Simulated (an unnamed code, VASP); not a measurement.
## InAs in VASP and in the unnamed code

File INCAR:

```
ALGO = Normal ; EDIFF = 1E-6
ENCUT = 500 ; GGA = CA
GGA_COMPAT = False ; ISIF = 2
ISMEAR = 0 ; LASPH = True
LCHARG = False ; LREAL = False
LWAVE = False ; NBANDS = 16
NELM = 120 ; PREC = Accurate
SIGMA = 0.15
```

The input KPOINTS:

```
k-points
0
Gamma
  14 14 14
```

Contents of POSCAR:

```
InAs
1.0
    0.0000000000      2.8010896874      2.8010896874
    2.8010896874      0.0000000000      2.8010896874
    2.8010896874      2.8010896874      0.0000000000
In As
1 1
Direct
    0.4888182119      0.5111817881      0.5111817881
    0.0171361882     -0.0171361882     -0.0171361882
```

Input for the unnamed code:

```yaml
crystal:
  lattice:
    - [0.0, 2.8010896874, 2.8010896874]
    - [2.8010896874, 0.0, 2.8010896874]
    - [2.8010896874, 2.8010896874, 0.0]
  atoms:
    - { symbol: In, position: [0.4888182119, 0.5111817881, 0.5111817881] }
    - { symbol: As, position: [0.0171361882, -0.0171361882, -0.0171361882] }
basis:
  ecutwfc: 420
kpoints:
  mp_grid: { grid: [14, 14, 14] }
hamiltonian:
  xc: lda
  pseudopotentials: { kind: paw, paw: { folder: soft_1 } }
scf:
  occupations: { method: gaussian, width: 0.15 }
output:
  forces: true
  stress: true
  eigenvalues: true
```

Change from the starting cell: mode 4 frozen in at -0.096 Å and mode 5 at +0.000 Å (largest displacements).

Alike in both runs: task single point; functional LDA; k mesh 14 × 14 × 14; occupations gaussian, width 0.15 eV; no spin polarisation.

|  | VASP | unnamed code |
| --- | --- | --- |
| version | VASP 6.6.1 | unnamed code |
| potentials or method | VASP PAW LDA potentials, release 64 (In_d, As), cutoff 500 eV | scalar-relativistic, plane waves, PAW |
| valence electrons in the cell | 18 | 28 |

|  | VASP | unnamed code | unnamed code less VASP |
| --- | --- | --- | --- |
| gap on the k mesh at the Fermi level (eV) | none | none | - |
| pressure (GPa) | 0.9 | 0.6 | -0.32 |
| traceless stress, the component that is largest in VASP (GPa) | 2.13 | 2.11 | -0.019 |
| rms of the force components (eV/Å) | 0.287 | 0.281 | -0.0060 |

LDA's correlation is that of Perdew and Zunger in VASP and of Perdew and Wang (1992) in the unnamed code. Atom by atom the forces differ by 0.006 eV/Å (rms over components). A gap of «none» marks a metal or a gap that the smearing closes. VASP's potentials hold 18 valence electrons a cell and the unnamed code's 28, so a difference there can come from the potentials and not from the codes.

Time and hardware:

|  | VASP | unnamed code |
| --- | --- | --- |
| wall time | not given | 33 s |
| run on | 1 core | 1 thread |
| processor | Intel Xeon Platinum 8488C (Sapphire Rapids) | Arm Neoverse N1 |
| launch command | `mpirun -np 1 vasp_std > vasp.out` | `dft run input.yaml --threads 1 --pin off --max-ram 2048MiB --backend cpu --events-out ev --progress --plain --runs-dir out` |

Each run was timed once on a shared host, so it is rough. A time includes anything else that the run computed. The unnamed code was a development build.
